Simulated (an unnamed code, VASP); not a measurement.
## Two plane-wave programs on P

```
P
1.0
     1.74066   -1.00497    3.06851
     0.00000    2.00994    3.06851
    -1.74066   -1.00497    3.06851
P
2
Direct
  0.22935 0.22935 0.22935
  0.77065 0.77065 0.77065
```

Alike in both runs: functional PBE; k mesh 15 × 15 × 15; occupations fermi-dirac, width 0.05 eV; no spin polarisation.

The unnamed code relaxed the structure, and its values are those at the end. VASP's run is a single point on that final structure, the one shown.

|  | VASP | unnamed code |
| --- | --- | --- |
| version | VASP 6.6.1 | unnamed code |
| potentials or method | VASP PAW PBE potentials, release 64 (P) | PAW with the unnamed code's default frozen-core files, scalar-relativistic |
| plane-wave cutoff (eV) | 520 | 420 |
| valence electrons in the cell | 10 | 10 |

The unnamed code gave:

```
pressure (GPa)                     : 0.0
rms of the force components (eV/Å) : 0.000
```

What did VASP give for the same quantities?

Pressure (GPa): -0.3; rms of the force components (eV/Å): 0.026.

The functional is the same, so the differences come from potentials, cutoffs and numerics.

Time and hardware:

- unnamed code: 30 s of wall time on 1 thread of an Intel Xeon Platinum 8488C (Sapphire Rapids), started by `dft run input.yaml --threads 1 --pin off --max-ram 2048MiB --backend cpu --events-out ev --progress --plain --runs-dir out`.

Each run was timed once on a host shared with other jobs, which can slow it. The unnamed code's time covers its whole relaxation, of 6 steps. The unnamed code was a development build.
